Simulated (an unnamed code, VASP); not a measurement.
One calculation of Ta2N, two programs

```
Ta N
1.0
     5.29092    0.00000    0.00000
    -2.64546    4.58207    0.00000
     0.00000    0.00000    4.93032
Ta N
6 3
Direct
  0.66675 0.66675 0.75334
  0.00000 0.33325 0.75334
  0.33325 0.00000 0.75334
  0.33325 0.33325 0.24666
  0.00000 0.66675 0.24666
  0.66675 0.00000 0.24666
  0.66667 0.33333 0.50000
  0.33333 0.66667 0.50000
  0.00000 0.00000 0.00000
```

Alike in both runs: task single point; functional r2SCAN; k mesh 12 × 12 × 8; occupations gaussian, width 0.1 eV; no spin polarisation.

```csv
,VASP,unnamed code
version,VASP 6.6.1,unnamed code
potentials or method,"VASP PAW PBE potentials, release 64 (Ta_pv, N)","scalar-relativistic, plane waves, PAW"
plane-wave cutoff (eV),520,500
valence electrons in the cell,81,93
```

VASP gave:

```
gap on the k mesh at the Fermi level (eV)                     : none
pressure (GPa)                                                : 1.2
traceless stress, the component that is largest in VASP (GPa) : -0.07
rms of the force components (eV/Å)                            : 0.011
```

Q: What did the unnamed code give for the same quantities?

A: gap on the k mesh at the Fermi level (eV): none; pressure (GPa): 0.0; traceless stress, the component that is largest in VASP (GPa): 0.00; rms of the force components (eV/Å): 0.001.

VASP's potentials were made for PBE, not for r2SCAN. Atom by atom the forces differ by 0.011 eV/Å (rms over components). A gap of «none» marks a metal or a gap that the smearing closes. VASP's potentials hold 81 valence electrons a cell and the unnamed code's 93, so a difference there can come from the potentials and not from the codes.

Neither program's run includes spin-orbit coupling.

Time and hardware:

- unnamed code: 238 s of wall time on 2 threads of an Arm Neoverse V2, started by `dft run input.yaml --threads 2 --pin off --max-ram 5120MiB --backend cpu --events-out ev --progress --plain --runs-dir out`.

Each time is that of a single run on a host shared with other jobs, which can slow it. A time includes anything else that the run computed. The unnamed code was a development build. These times show the scale of the cost.
